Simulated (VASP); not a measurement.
# AlBSb3P2 (P3m1) in VASP: notebook, part 2 of 2

VASP 6.6.1.

**4. Single point, PBE**

Contents of INCAR:

```
ALGO = Normal ; EDIFF = 1E-6
ENCUT = 500 ; GGA = PE
GGA_COMPAT = False ; ISIF = 2
ISMEAR = 0 ; LASPH = True
LCHARG = False ; LREAL = False
LWAVE = False ; NBANDS = 24
NELM = 120 ; PREC = Accurate
SIGMA = 0.2
```

Contents of KPOINTS:

```
k-points
0
Gamma
  5 5 2
```

Contents of POSCAR:

```
AlBSb3P2
1.0
    3.5781562497      0.0000000000      0.0000000000
   -1.7890781249      3.0987742110      0.0000000000
    0.0000000000      0.0000000000     13.9449941732
Al B Sb P
1 1 3 2
Direct
    0.0000000000      0.0000000000      0.0446987481
    0.3333333333      0.6666666667      0.2595562451
    0.6666666667      0.3333333333      0.5125243044
    0.3333333333      0.6666666667      0.9201173485
    0.0000000000      0.0000000000      0.6817983308
    0.3333333333      0.6666666667      0.4008899126
    0.0000000000      0.0000000000      0.2164151104
```

Potentials or basis: VASP PAW PBE potentials, release 64 (Al, B, Sb, P).

Run with:

```console
> cat potpaw_PBE.64/Al/POTCAR potpaw_PBE.64/B/POTCAR potpaw_PBE.64/Sb/POTCAR potpaw_PBE.64/P/POTCAR > POTCAR
> mpirun -np 1 vasp_std > vasp.out
```

OUTCAR:

```text
EDIFF = 1E-6
   ENCUT = 500
   GGA = PE
   ISIF = 2
   ISMEAR = 0
   LASPH = True
   LREAL = False
   NELM = 120
   PREC = Accurate

 ion  position               nearest neighbor table
   1  0.000  0.000  0.045-   7 2.39   4 2.70   4 2.70   4 2.70
   2  0.333  0.667  0.260-   6 1.97   7 2.15   7 2.15   7 2.15
   3  0.667  0.333  0.513-   6 2.59   6 2.59   6 2.59   5 3.14   5 3.14   5 3.14
   4  0.333  0.667  0.920-   1 2.70   1 2.70   1 2.70
   5  0.000  0.000  0.682-   3 3.14   3 3.14   3 3.14
   6  0.333  0.667  0.401-   2 1.97   3 2.59   3 2.59   3 2.59
   7  0.000  0.000  0.216-   2 2.15   2 2.15   2 2.15   1 2.39

  LATTYP: Found a hexagonal cell.
 ALAT       =     3.5781562497
 C/A-ratio  =     3.8972569111

  Lattice vectors:

 A1 = (   3.5781562497,   0.0000000000,   0.0000000000)
 A2 = (  -1.7890781249,   3.0987742110,   0.0000000000)
 A3 = (   0.0000000000,   0.0000000000,  13.9449941732)

Analysis of symmetry for initial positions (statically):
[... 172 lines left out ...]
 cond. band min:       7.0122659922   @ k =   0.4000   0.0000   0.5000
 fundamental gap:      0.0279889859
 Fermi energy:         7.0051318360

 k-point     1 :       0.0000    0.0000    0.0000
  band No.  band energies     occupation
      1      -7.3689      2.00000
      2      -6.2379      2.00000
      3      -4.7036      2.00000
      4      -3.8950      2.00000
      5      -1.7606      2.00000
      6       1.1762      2.00000
[... 259 lines left out ...]
     23      10.2530      0.00000
     24      11.2590      0.00000

------------------------ aborting loop because EDIFF is reached ----------------------------------------

  FORCE on cell =-STRESS in cart. coord.  units (eV):
  Direction    XX          YY          ZZ          XY          YZ          ZX
  --------------------------------------------------------------------------------------
  -------------------------------------------------------------------------------------
  Total       -0.0096517     -0.0096517      0.1714706      0.0000000      0.0000000      0.0000000
  in kB       -0.1000107     -0.1000107      1.7767762      0.0000000      0.0000000      0.0000000
  external PRESSURE =       0.5255849 kB  Pullay stress =       0.0000000 kB

 VOLUME and BASIS-vectors are now :
 -----------------------------------------------------------------------------
  energy-cutoff  :      500.00
  volume of cell :      154.62
      direct lattice vectors                 reciprocal lattice vectors
     3.578156250  0.000000000  0.000000000     0.279473542  0.161354125  0.000000000
    -1.789078125  3.098774211  0.000000000     0.000000000  0.322708249  0.000000000
     0.000000000  0.000000000 13.944994173     0.000000000  0.000000000  0.071710320

 POSITION                                       TOTAL-FORCE (eV/Angst)
 -----------------------------------------------------------------------------------
      0.00000      0.00000      0.62332        -0.000000     -0.000000      0.049150
     -0.00000      2.06585      3.61951        -0.000000      0.000000      0.001561
      1.78908      1.03292      7.14715         0.000000      0.000000      0.056581
     -0.00000      2.06585     12.83103        -0.000000     -0.000000     -0.052377
      0.00000      0.00000      9.50767         0.000000      0.000000     -0.023040
     -0.00000      2.06585      5.59041         0.000000      0.000000     -0.012474
      0.00000      0.00000      3.01791        -0.000000     -0.000000     -0.019401
 -----------------------------------------------------------------------------------
    total drift:                                0.000000     -0.000000      0.000307

  FREE ENERGIE OF THE ION-ELECTRON SYSTEM (eV)
  ---------------------------------------------------
  free  energy   TOTEN  =       -32.2557774250 eV

  energy  without entropy=      -32.2262735880  energy(sigma->0) =      -32.24102551
```

OSZICAR:

```text
N       E                     dE             d eps       ncg     rms          rms(c)
DAV:   1     0.130749638443E+03    0.13075E+03   -0.10741E+04   480   0.101E+03
DAV:   2    -0.209242827474E+02   -0.15167E+03   -0.14152E+03   600   0.173E+02
DAV:   3    -0.327147477702E+02   -0.11790E+02   -0.11423E+02   632   0.511E+01
DAV:   4    -0.329597789824E+02   -0.24503E+00   -0.24429E+00   600   0.815E+00
DAV:   5    -0.329653079079E+02   -0.55289E-02   -0.55265E-02   648   0.122E+00    0.822E+00
DAV:   6    -0.323959880023E+02    0.56932E+00   -0.16942E+00   664   0.733E+00    0.477E+00
DAV:   7    -0.322924995186E+02    0.10349E+00   -0.96374E-01   608   0.497E+00    0.291E+00
DAV:   8    -0.322561079765E+02    0.36392E-01   -0.18161E-01   592   0.231E+00    0.435E-01
DAV:   9    -0.322560111703E+02    0.96806E-04   -0.33868E-02   584   0.862E-01    0.283E-01
DAV:  10    -0.322556362135E+02    0.37496E-03   -0.32688E-03   600   0.305E-01    0.176E-01
DAV:  11    -0.322557118876E+02   -0.75674E-04   -0.83372E-04   608   0.135E-01    0.692E-02
DAV:  12    -0.322557639566E+02   -0.52069E-04   -0.10438E-04   632   0.511E-02    0.300E-02
DAV:  13    -0.322557736165E+02   -0.96599E-05   -0.12693E-05   568   0.189E-02    0.145E-02
DAV:  14    -0.322557771511E+02   -0.35346E-05   -0.65877E-06   520   0.134E-02    0.342E-03
DAV:  15    -0.322557774250E+02   -0.27397E-06   -0.41097E-07   296   0.355E-03
   1 F= -.32255777E+02 E0= -.32241026E+02  d E =-.295038E-01
```

Run time: 46 s. Hardware: 1 thread of Intel Xeon 8481C, shared host; peak memory 0.29 GiB.

What came out:

* Free energy: -32.2558 eV
* Pressure: 0.1 GPa
* Largest force: 0.057 eV/Å
* Band gap on the k mesh: zero (an odd number of electrons rules out a gap without spin polarisation)

Forces in eV/Å, atoms in the order of the input:
```
Al   0.000  0.000  0.049
B    0.000  0.000  0.002
Sb   0.000  0.000  0.057
Sb   0.000  0.000 -0.052
Sb   0.000  0.000 -0.023
P    0.000  0.000 -0.012
P    0.000  0.000 -0.019
```

Levels at points of the mesh, in eV from the Fermi level:
```csv
k point,band 13,band 14,band 15,band 16,band 17,band 18
"(0.00, 0.00, 0.00)",-0.11,0.83,2.06,2.06,2.25,2.25
"(0.00, 0.00, 0.50)",0.77,0.95,2.03,2.03,2.23,2.32
```

Caveat: the k points lie up to 0.41 Å⁻¹ apart, too coarse for converged energies and pressures of a metal; spin-orbit coupling is left out, which moves the levels of the heavy elements; this functional lacks dispersion, which binds layers or chains, so the pressure and a relaxed spacing across them are unreliable; an odd number of electrons without spin polarisation forces a metal; a magnetic or distorted state may lie lower.

**5. Overview**

```csv
cell,k mesh,smearing,gap on the mesh (eV),pressure (GPa),largest force (eV/Å)
"a = 3.578, b = 3.578, c = 13.945 Å, angles 90.0, 90.0, 120.0°, 7 atoms, atomic positions A",6 × 6 × 2,gaussian 0.1 eV,none,0.3,0.36
"a = 3.286, b = 3.286, c = 16.936 Å, angles 90.0, 90.0, 120.0°, 7 atoms, atomic positions B",6 × 6 × 2,gaussian 0.2 eV,none,0.2,0.33
"a = 3.578, b = 3.578, c = 13.945 Å, angles 90.0, 90.0, 120.0°, 7 atoms, atomic positions A",5 × 5 × 2,gaussian 0.2 eV,none,0.1,0.06
```

Alike in all rows: task single point; level PBE; potentials or basis VASP PAW PBE potentials, release 64 (Al, B, Sb, P); no spin polarisation; cutoff (eV) 500.

Caveats: some runs use coarse meshes; spin-orbit coupling is left out, which moves the levels of the heavy elements; this functional lacks dispersion, which binds layers or chains, so the pressure and a relaxed spacing across them are unreliable; an odd number of electrons without spin polarisation forces a metal; a magnetic or distorted state may lie lower.

Total energies depend on the potentials used, so only differences within one code and one set of settings carry meaning.

The gap in the log of VASP goes by the Fermi energy; the results here count the filled bands.